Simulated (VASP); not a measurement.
Here is a VASP 6.6.1 calculation.

The input POSCAR:

```
SiO2
1.0
    2.5989703723      0.0000000000      0.0000000000
   -1.2994851861      2.2507743661      0.0000000000
    0.0000000000      0.0000000000     28.1290830376
Si O
1 2
Direct
    0.3333333333      0.6666666667      0.3199535508
    0.6666666667      0.3333333333      0.3579923270
    0.6666666667      0.3333333333      0.2819147747
```

File INCAR.step1:

```
PREC = Accurate
ENCUT = 580
ISMEAR = 0
SIGMA = 0.01
LREAL = False
LASPH = True
NELM = 120
LDIPOL = True
IDIPOL = 3
DIPOL = 0.5 0.5 0.320
NBANDS = 15
GGA = PE
ALGO = Normal
EDIFF = 1E-5
LWAVE = True
LCHARG = False
GGA_COMPAT = False
NELMDL = -8
```

File INCAR.step2:

```
PREC = Accurate
ENCUT = 580
EDIFF = 1E-6
ISMEAR = 0
SIGMA = 0.01
LREAL = False
LASPH = True
NELM = 120
ALGO = Normal
ISIF = 2
LWAVE = False
LCHARG = False
LDIPOL = True
IDIPOL = 3
DIPOL = 0.5 0.5 0.320
METAGGA = R2SCAN
LMIXTAU = True
NBANDS = 15
ISTART = 1
GGA_COMPAT = False
```

KPOINTS

```
regular mesh
0
Gamma
  6 6 1
```

Potentials or basis: VASP PAW PBE potentials, release 64 (Si, O).

Launch:

```bash
$ cat potpaw_PBE.64/Si/POTCAR potpaw_PBE.64/O/POTCAR > POTCAR
$ cp INCAR.step1 INCAR
$ mpirun -np 1 vasp_std > vasp.out
$ cp INCAR.step2 INCAR
$ mpirun -np 1 vasp_std > vasp.out
```

(1) What does it give for the largest force?

(2) Estimate the band gap on the k mesh.

Answers

(1) 0.039 eV/Å.

(2) 4.22 eV (least direct gap 4.89 eV).

Caveat: the k points lie up to 0.47 Å⁻¹ apart; the PAW data sets were made with another functional, which shifts forces and pressure a little.

Run time: the r2SCAN single point behind this (3 atoms in its input) took 2.1 min of wall time on one MPI rank of Intel Xeon (Emerald Rapids). The host was shared with other jobs, which can slow a run.
